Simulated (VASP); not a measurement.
# InP (Fm-3m) in VASP: further runs, part 2 of 2

VASP 6.6.1.

### 3 Vibrations by perturbation theory, PBE

Input file INCAR:

```
SYSTEM = InP
PREC = Accurate ; ENCUT = 520
EDIFF = 1E-8 ; ISMEAR = -1
SIGMA = 0.05 ; LREAL = .FALSE.
LASPH = .TRUE. ; NELM = 80
ALGO = Normal ; ISIF = 2
LWAVE = .FALSE. ; LCHARG = .TRUE.
GGA = PE ; IBRION = 8
NSW = 1
```

Input file KPOINTS:

```
regular mesh
0
G
  6 6 6
  0 0 0
```

Input file POSCAR:

```
InP
1.0
    0.0000000000      2.7688340000      2.7688340000
    2.7688340000      0.0000000000      2.7688340000
    2.7688340000      2.7688340000      0.0000000000
In P
1 1
Direct
    0.0000000000      0.0000000000      0.0000000000
    0.5000000000      0.5000000000      0.5000000000
```

Potentials or basis: VASP PAW PBE potentials, release 64 (In_d, P).

Started as:

```sh
cat potpaw_PBE.64/In_d/POTCAR potpaw_PBE.64/P/POTCAR > POTCAR
mpirun -np 1 vasp_std > vasp.out
```

OUTCAR:

```text
SYSTEM = InP
   PREC = Accurate
   ENCUT = 520
   EDIFF = 1E-8
   ISMEAR = -1
   LREAL = .FALSE.
   LASPH = .TRUE.
   NELM = 80
   ISIF = 2
   GGA = PE
   IBRION = 8
   NSW = 1

 ion  position               nearest neighbor table
   1  0.000  0.000  0.000-   2 2.77   2 2.77   2 2.77   2 2.77   2 2.77   2 2.77
   2  0.500  0.500  0.500-   1 2.77   1 2.77   1 2.77   1 2.77   1 2.77   1 2.77

  LATTYP: Found a face centered cubic cell.
 ALAT       =     5.5376680000

  Lattice vectors:

 A1 = (   0.0000000000,   2.7688340000,   2.7688340000)
 A2 = (   2.7688340000,   0.0000000000,   2.7688340000)
 A3 = (   2.7688340000,   2.7688340000,   0.0000000000)

Analysis of symmetry for initial positions (statically):
=====================================================================
 Subroutine PRICEL returns:
 Original cell was already a primitive cell.

 Routine SETGRP: Setting up the symmetry group for a
 face centered cubic supercell.

 Subroutine GETGRP returns: Found 48 space group operations
 (whereof 48 operations were pure point group operations)
 out of a pool of 48 trial point group operations.

The static configuration has the point symmetry O_h .

Analysis of symmetry for dynamics (positions and initial velocities):
=====================================================================
 Subroutine PRICEL returns:
 Original cell was already a primitive cell.

 Routine SETGRP: Setting up the symmetry group for a
 face centered cubic supercell.

 Subroutine GETGRP returns: Found 48 space group operations
 (whereof 48 operations were pure point group operations)
 out of a pool of 48 trial point group operations.

The dynamic configuration has the point symmetry O_h .

 Subroutine INISYM returns: Found 48 space group operations
 (whereof 48 operations are pure point group operations),
 and found     1 'primitive' translations

----------------------------------------------------------------------------------------

                                     Primitive cell

  volume of cell :      42.4542

  direct lattice vectors                    reciprocal lattice vectors
     0.000000000  2.768834000  2.768834000    -0.180581429  0.180581429  0.180581429
     2.768834000  0.000000000  2.768834000     0.180581429 -0.180581429  0.180581429
     2.768834000  2.768834000  0.000000000     0.180581429  0.180581429 -0.180581429

  length of vectors
     3.915722595  3.915722595  3.915722595     0.312776210  0.312776210  0.312776210

  position of ions in fractional coordinates (direct lattice)
     0.000000000  0.000000000  0.000000000
     0.500000000  0.500000000  0.500000000

  ion indices of the primitive-cell ions
   primitive index   ion index
                 1           1
                 2           2

[... 127 lines left out ...]
      7       6.7324      1.99169
      8       6.7324      1.99169
      9       6.7324      1.99169
     10       7.5555      0.00003
     11      14.1351      0.00000
     12      14.1351      0.00000
     13      14.1351      0.00000
[... 228 lines left out ...]
      2      -7.1290      2.00000
      3      -7.1214      2.00000
      4      -7.0451      2.00000
      5      -6.9992      2.00000
      6      -1.7961      2.00000
      7       2.5867      2.00000
      8       2.6088      2.00000
      9       3.8256      2.00000
     10       8.0497      0.00000
     11      12.3487      0.00000
     12      13.1691      0.00000
     13      15.2655      0.00000

------------------------ aborting loop because EDIFF is reached ----------------------------------------

  FORCE on cell =-STRESS in cart. coord.  units (eV):
  Direction    XX          YY          ZZ          XY          YZ          ZX
  --------------------------------------------------------------------------------------
  -------------------------------------------------------------------------------------
  Total        0.0644094      0.0644094      0.0644094     -0.0000000     -0.0000000     -0.0000000
  in kB        2.4307440      2.4307440      2.4307440     -0.0000000     -0.0000000     -0.0000000
  external PRESSURE =       2.4307440 kB  Pullay stress =       0.0000000 kB

 VOLUME and BASIS-vectors are now :
 -----------------------------------------------------------------------------
  energy-cutoff  :      520.00
  volume of cell :       42.45
      direct lattice vectors                 reciprocal lattice vectors
     0.000000000  2.768834000  2.768834000    -0.180581429  0.180581429  0.180581429
     2.768834000  0.000000000  2.768834000     0.180581429 -0.180581429  0.180581429
     2.768834000  2.768834000  0.000000000     0.180581429  0.180581429 -0.180581429

 POSITION                                       TOTAL-FORCE (eV/Angst)
 -----------------------------------------------------------------------------------
      0.00000      0.00000      0.00000        -0.000000     -0.000000      0.000000
      2.76883      2.76883      2.76883         0.000000      0.000000     -0.000000
 -----------------------------------------------------------------------------------
    total drift:                               -0.000000      0.000000      0.000000

  FREE ENERGIE OF THE ION-ELECTRON SYSTEM (eV)
  ---------------------------------------------------
  free  energy   TOTEN  =        -7.9342405399 eV

  energy  without entropy=       -7.9213676876  energy(sigma->0) =       -7.92780411

[... ionic steps 2 to 3 ...]

--------------------------------------- Ionic step        4  -------------------------------------------

------------------------ aborting loop because EDIFF is reached ----------------------------------------

[... ionic steps 5 to 6 ...]

--------------------------------------- Ionic step        7  -------------------------------------------

 Free energy of the ion-electron system (eV)
  ---------------------------------------------------
  ---------------------------------------------------
  free energy    TOTEN  =        -0.04732676 eV

  energy without entropy =       -0.04732676

------------------------ aborting loop because EDIFF is reached ----------------------------------------

 INTERNAL STRAIN TENSOR  FOR ION    2  DIRECTION 1   (eV/Angst):
 -----------------------------------------------------------------------------
    -0.06634 -0.00000  0.00000
    -0.00000  0.04071 -0.00000
     0.00000 -0.00000  0.04071

 INTERNAL STRAIN TENSOR FOR ION    2 for displacements in x,y,z  (eV/Angst):
          X           Y           Z          XY          YZ          ZX
  --------------------------------------------------------------------------------
  x     0.00000     0.00000     0.00000     0.00000     0.00000     0.00000
  y     0.00000     0.00000     0.00000     0.00000     0.00000     0.00000
  z     0.00000     0.00000     0.00000     0.00000     0.00000     0.00000

 SECOND DERIVATIVES (NOT SYMMETRIZED)
 ------------------------------------
               1X          1Y          1Z          2X          2Y          2Z
  1X    -2.541291    0.000000    0.000000    2.541291    0.000000    0.000000
  1Y     0.000000   -2.541291    0.000000    0.000000    2.541291    0.000000
  1Z     0.000000    0.000000   -2.541291    0.000000    0.000000    2.541291
  2X     2.523015    0.000000    0.000000   -2.523015    0.000000    0.000000
  2Y     0.000000    2.523015    0.000000    0.000000   -2.523015    0.000000
  2Z     0.000000    0.000000    2.523015    0.000000    0.000000   -2.523015

 Eigenvectors and eigenvalues of the dynamical matrix
 ----------------------------------------------------

   1 f  =    5.031615 THz    31.614571 2PiTHz  167.836620 cm-1    20.809079 meV
             X         Y         Z           dx          dy          dz
      0.000000  0.000000  0.000000    -0.462236    0.000000    0.000000
      2.768834  2.768834  2.768834     0.886757    0.000000    0.000000
[... 21 lines left out ...]
   6 f/i=    0.007443 THz     0.046766 2PiTHz    0.248273 cm-1     0.030782 meV
             X         Y         Z           dx          dy          dz
      0.000000  0.000000  0.000000    -0.886757    0.000000    0.000000
      2.768834  2.768834  2.768834    -0.462236    0.000000    0.000000

--------------------------------------------------------------------------------------------------------

 ELASTIC MODULI CONTR FROM IONIC RELAXATION (kBar)
 Direction    XX          YY          ZZ          XY          YZ          ZX
 --------------------------------------------------------------------------------
 XX           0.0000      0.0000      0.0000      0.0000      0.0000      0.0000
 YY           0.0000      0.0000      0.0000      0.0000      0.0000      0.0000
 ZZ           0.0000      0.0000      0.0000      0.0000      0.0000      0.0000
 XY           0.0000      0.0000      0.0000      0.0000      0.0000      0.0000
 YZ           0.0000      0.0000      0.0000      0.0000      0.0000      0.0000
 ZX           0.0000      0.0000      0.0000      0.0000      0.0000      0.0000
 --------------------------------------------------------------------------------
```

It took 60 s on 1 thread of Intel Xeon Platinum 8488C (Sapphire Rapids), shared host; peak memory 0.2 GiB.

Results:

```
Highest phonon frequency at Γ, LO-TO splitting left out : 168 cm⁻¹
```

Phonon frequencies in cm⁻¹ (negative: imaginary):
```
              q point        frequencies
(0.000, 0.000, 0.000)  0 0 0 168 168 168
```

Caveat: spin-orbit coupling is left out, which moves the levels of the heavy elements.

### 4 Elastic constants, LDA

Input file INCAR:

```
PREC = Accurate
ENCUT = 600
EDIFF = 1E-8
ISMEAR = -1
SIGMA = 0.05
LREAL = False
LASPH = True
NELM = 60
ALGO = Normal
ISIF = 3
LWAVE = False
LCHARG = False
GGA = CA
NBANDS = 16
IBRION = 6
NFREE = 2
POTIM = 0.015
NSW = 1
```

Input file KPOINTS:

```
Automatic mesh
0
Gamma
  6 6 6
```

POSCAR is that of step 3.

Potentials or basis: VASP PAW LDA potentials, release 64 (In_d, P).

Started as:

```sh
cat potpaw_LDA.64/In_d/POTCAR potpaw_LDA.64/P/POTCAR > POTCAR
mpirun -np 1 vasp_std > vasp.out
```

Wall time 4.2 min (1 thread of Intel Xeon Platinum 8488C (Sapphire Rapids), shared host); peak memory 0.21 GiB.

Results (log left out):

```yaml
Elastic_constants_C11_C12_C44: 136, 32, 13 GPa
Voigt_bulk_modulus: 66 GPa
Highest_phonon_frequency_at_Γ_LO-TO_splitting_left_out: 153 cm⁻¹
```

Phonon frequencies in cm⁻¹ (negative: imaginary):
```
              q point        frequencies
(0.000, 0.000, 0.000)  0 0 0 153 153 153
```

Elastic tensor in Voigt notation (GPa, in the Cartesian axes of the cell as first typed):
```
136  32  32   0   0   0
 32 136  32   0   0   0
 32  32 136   0   0   0
  0   0   0  13   0   0
  0   0   0   0  13   0
  0   0   0   0   0  13
```

Clamped-ion elastic tensor (GPa):
```
136  32  32   0   0   0
 32 136  32   0   0   0
 32  32 136   0   0   0
  0   0   0  13   0   0
  0   0   0   0  13   0
  0   0   0   0   0  13
```

Note on the elastic constants: the cell is under a tension of 4.9 GPa (a pressure of −4.9 GPa), the mean of the first three numbers on OUTCAR's first "in kB" line. That line isn't among those quoted here. By convention, VASP's IBRION = 6 tables give the curvature of the energy in logarithmic strain, while the moduli and stability follow from the slopes of stress against strain. In a stressed cell the two differ by the pressure in the nine constants of the upper-left block (C11, C12, …, C33). So 4.9 GPa was taken from those nine, and the others, such as C44, are unchanged. That makes C11 136 GPa in place of 141, and the Voigt bulk modulus 66 GPa in place of 71.

Caveat: the cell is under stress, which shifts elastic constants; spin-orbit coupling is left out, which moves the levels of the heavy elements.

### 5 Elastic constants, PBE

Input file INCAR:

```
PREC = Accurate
ENCUT = 600
EDIFF = 1E-8
ISMEAR = -1
SIGMA = 0.05
LREAL = F
LASPH = T
NELM = 60
ALGO = Normal
ISIF = 3
LWAVE = F
LCHARG = F
GGA = PE
IBRION = 6
NFREE = 2
POTIM = 0.015
NSW = 1
```

KPOINTS is that of step 4.

POSCAR is that of step 4.

Potentials or basis: VASP PAW PBE potentials, release 64 (In_d, P).

Started as:

```sh
cat potpaw_PBE.64/In_d/POTCAR potpaw_PBE.64/P/POTCAR > POTCAR
mpirun -np 1 vasp_std > vasp.out
```

Run time: 3.5 min. Hardware: 1 thread of Intel Xeon Platinum 8488C (Sapphire Rapids), shared host; peak memory 0.23 GiB.

Results (log left out):

```yaml
Elastic_constants_C11_C12_C44: 154, 37, 11 GPa
Voigt_bulk_modulus: 76 GPa
Highest_phonon_frequency_at_Γ_LO-TO_splitting_left_out: 167 cm⁻¹
```

Phonon frequencies in cm⁻¹ (negative: imaginary):
```
              q point        frequencies
(0.000, 0.000, 0.000)  0 0 0 167 167 167
```

Elastic tensor in Voigt notation (GPa, in the Cartesian axes of the cell as first typed):
```
154  37  37   0   0   0
 37 154  37   0   0   0
 37  37 154   0   0   0
  0   0   0  11   0   0
  0   0   0   0  11   0
  0   0   0   0   0  11
```

Clamped-ion elastic tensor (GPa):
```
154  37  37   0   0   0
 37 154  37   0   0   0
 37  37 154   0   0   0
  0   0   0  11   0   0
  0   0   0   0  11   0
  0   0   0   0   0  11
```

Note on the elastic constants: here the cell is under a pressure of 0.28 GPa, so 0.28 GPa was added to the nine constants of the upper-left block (C11, C12, …, C33).

Caveat: spin-orbit coupling is left out, which moves the levels of the heavy elements.
